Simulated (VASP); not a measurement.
A run of VASP 6.6.1:

File POSCAR:

```
YVO4
1.0
   -3.5219774419      3.5219774419      3.1217627690
    3.5219774419     -3.5219774419      3.1217627690
    3.5219774419      3.5219774419     -3.1217627690
Y V O
2 2 8
Direct
    0.0000000000      0.0000000000      0.0000000000
    0.7500000000      0.2500000000      0.5000000000
    0.5000000000      0.5000000000      0.0000000000
    0.2500000000      0.7500000000      0.5000000000
    0.5114356328      0.3260439070      0.1853917258
    0.0760439070      0.3906521813      0.3146082742
    0.1406521813      0.3260439070      0.8146082742
    0.0760439070      0.7614356328      0.6853917258
    0.2385643672      0.9239560930      0.3146082742
    0.6739560930      0.4885643672      0.8146082742
    0.6093478187      0.9239560930      0.6853917258
    0.6739560930      0.8593478187      0.1853917258
```

INCAR.step1

```
SYSTEM = YVO4
  PREC = Accurate
  ENCUT = 520
  ISMEAR = 0
  SIGMA = 0.02
  LREAL = .FALSE.
  LASPH = .TRUE.
  NELM = 60
  NBANDS = 60
  GGA = PE
  ALGO = Normal
  EDIFF = 1E-4
  LWAVE = .TRUE.
  LCHARG = .FALSE.
```

INCAR.step2

```
SYSTEM = YVO4
  PREC = Accurate
  ENCUT = 520
  EDIFF = 1E-6
  ISMEAR = 0
  SIGMA = 0.02
  LREAL = .FALSE.
  LASPH = .TRUE.
  NELM = 60
  ALGO = Normal
  ISIF = 2
  LWAVE = .FALSE.
  LCHARG = .FALSE.
  METAGGA = R2SCAN
  LMIXTAU = .TRUE.
  NBANDS = 60
  ISTART = 1
```

The input KPOINTS:

```
regular mesh
0
G
  6 6 6
  0 0 0
```

Potentials or basis: VASP PAW PBE potentials, release 64 (Y_sv, V_sv, O).

Run with:

```sh
$ cat potpaw_PBE.64/Y_sv/POTCAR potpaw_PBE.64/V_sv/POTCAR potpaw_PBE.64/O/POTCAR > POTCAR
$ cp INCAR.step1 INCAR
$ mpirun -np 1 vasp_std > vasp.out
$ cp INCAR.step2 INCAR
$ mpirun -np 1 vasp_std > vasp.out
```

Hardware: 1 thread of Intel(R) Xeon(R) 6975P-C (Granite Rapids), with other jobs on the host.

Estimate the wall time of this run.

Wall time 12 min on 1 thread of Intel(R) Xeon(R) 6975P-C (Granite Rapids) (shared host), peak memory 0.51 GiB. Counts: k points 30.
